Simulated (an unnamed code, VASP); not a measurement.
Pt in VASP and in the unnamed code

The input INCAR:

```
PREC = Accurate
ENCUT = 500
EDIFF = 1E-6
ISMEAR = -1
SIGMA = 0.08
LREAL = F
LASPH = T
NELM = 120
ALGO = Normal
ISIF = 2
LWAVE = F
LCHARG = F
GGA = PE
NBANDS = 11
GGA_COMPAT = F
```

KPOINTS

```
regular mesh
0
Gamma
  12 12 12
```

The input POSCAR:

```
Pt
1.0
    2.6511969000      0.0000000000      0.0000000000
    0.0000000000      2.6511969000      0.0000000000
    0.0000000000      0.0000000000      2.6249474257
Pt
1
Direct
    0.0000000000      0.0000000000      0.0000000000
```

Input for the unnamed code:

```yaml
crystal:
  lattice:
    - [2.6511969, 0.0, 0.0]
    - [0.0, 2.6511969, 0.0]
    - [0.0, 0.0, 2.6249474257]
  atoms:
    - { symbol: Pt, position: [0.0, 0.0, 0.0] }
kpoints:
  mp_grid: { grid: [12, 12, 12] }
scf:
  occupations: { method: fermi_dirac, width: 0.08 }
hamiltonian:
  xc: pbe
  pseudopotentials: { kind: all_electron, lapw: { basis_error: 0.00025 } }
output:
  forces: true
  stress: true
  eigenvalues: true
```

Change from the starting cell: x and y stretched by +1 %, z held.

Alike in both runs: task single point; functional PBE; k mesh 12 × 12 × 12; occupations fermi-dirac, width 0.08 eV; no spin polarisation.

|  | VASP | unnamed code |
| --- | --- | --- |
| version | VASP 6.6.1 | unnamed code |
| potentials or method | VASP PAW PBE potentials, release 64 (Pt), cutoff 500 eV | all-electron LAPW, scalar-relativistic |

```csv
,VASP,unnamed code,unnamed code less VASP
pressure (GPa),-3.9,-3.5,+0.41
"traceless stress, the component that is largest in VASP (GPa)",2.27,2.29,+0.019
```

The unnamed code ran all-electron here, and VASP with PAW potentials.

Spin-orbit coupling is off throughout.
